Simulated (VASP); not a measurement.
Here is a VASP 6.6.1 calculation.

The input INCAR:

```
PREC = Accurate
ENCUT = 520
EDIFF = 1E-6
ISMEAR = 0
SIGMA = 0.01
LREAL = False
LASPH = True
NELM = 80
ALGO = Normal
ISIF = 2
LWAVE = False
LCHARG = False
GGA = PE
NBANDS = 25
```

KPOINTS

```
regular mesh
0
Gamma
  6 6 6
```

POSCAR

```
RbAgBr2
1.0
    2.2274988123      1.2860470389      7.3014601341
   -2.2274988123      1.2860470389      7.3014601341
    0.0000000000     -2.5720940778      7.3014601341
Rb Ag Br
1 1 2
Direct
    1.0000000000      0.0000000000      0.0000000000
    0.5000000000      0.5000000000      0.5000000000
    0.2333955512      0.2333955512      0.2333955512
    0.7666044488      0.7666044488      0.7666044488
```

Potentials or basis: VASP PAW PBE potentials, release 64 (Rb_sv, Ag, Br).

The run is started by

```sh
$ cat potpaw_PBE.64/Rb_sv/POTCAR potpaw_PBE.64/Ag/POTCAR potpaw_PBE.64/Br/POTCAR > POTCAR
$ mpirun -np 1 vasp_std > vasp.out
```

(1) Predict the band gap on the k mesh.

(2) Predict the largest force.

(3) Predict the pressure.

## Answers

(1) 2.18 eV (least direct gap 2.29 eV).

(2) 0.008 eV/Å.

(3) 0.7 GPa.

Run time: the PBE single point behind this (4 atoms in its input) needed 2.5 min (wall time) on one MPI rank of virtual AMD Turin. The host was shared with other jobs.
